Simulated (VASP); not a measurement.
# MnO2 (fluorite type): single point with PBE

The system is MnO2 (fluorite type).

```
Mn O
1.0
     0.00000    2.30990    2.30990
     2.30990    0.00000    2.30990
     2.30990    2.30990    0.00000
Mn O
1 2
Direct
  0.00000 0.00000 0.00000
  0.25000 0.25000 0.25000
  0.75000 0.75000 0.75000
```

* Program: VASP 6.6.1
* Task: single point
* Functional: PBE
* Potentials or basis: VASP PAW PBE potentials, release 64 (Mn_pv, O)
* Cutoff: 520 eV
* k mesh: 14 × 14 × 14
* Occupations: fermi-dirac, width 0.0612256 eV
* Spin: no spin polarisation
* Dipole correction: no
* Further INCAR settings: ALGO = Normal; EDIFF = 1e-07; NBANDS = 20

```yaml
Pressure: 0.9 GPa
```

Levels at points of the mesh, in eV from the Fermi level:
| k point | band 9 | band 10 | band 11 | band 12 | band 13 | band 14 | band 15 | band 16 | band 17 | band 18 |
| --- | --- | --- | --- | --- | --- | --- | --- | --- | --- | --- |
| (0.00, 0.00, 0.00) | -1.33 | -1.33 | -1.33 | -0.81 | -0.81 | 3.02 | 3.02 | 3.02 | 8.12 | 13.65 |
| (0.50, 0.00, 0.00) | -4.01 | -3.38 | -3.38 | -0.57 | -0.57 | 0.66 | 2.81 | 2.81 | 11.13 | 13.96 |
| (0.50, 0.50, 0.00) | -2.97 | -2.97 | -0.33 | -0.21 | -0.16 | 0.70 | 2.42 | 2.42 | 11.18 | 14.47 |

It took 28 s on 1 thread of Intel(R) Xeon(R) Platinum 8559C (Emerald Rapids) (shared host), peak memory 0.17 GiB.

Caveat: an odd number of electrons without spin polarisation forces a metal; a magnetic or distorted state may lie lower; the run has no spin polarisation; semilocal functionals often make such compounds metallic where correlation or magnetic order opens a gap, which also shifts bond lengths. With open d or f shells a metallic result of PBE can be an artefact of self-interaction; +U or a hybrid may open a gap.
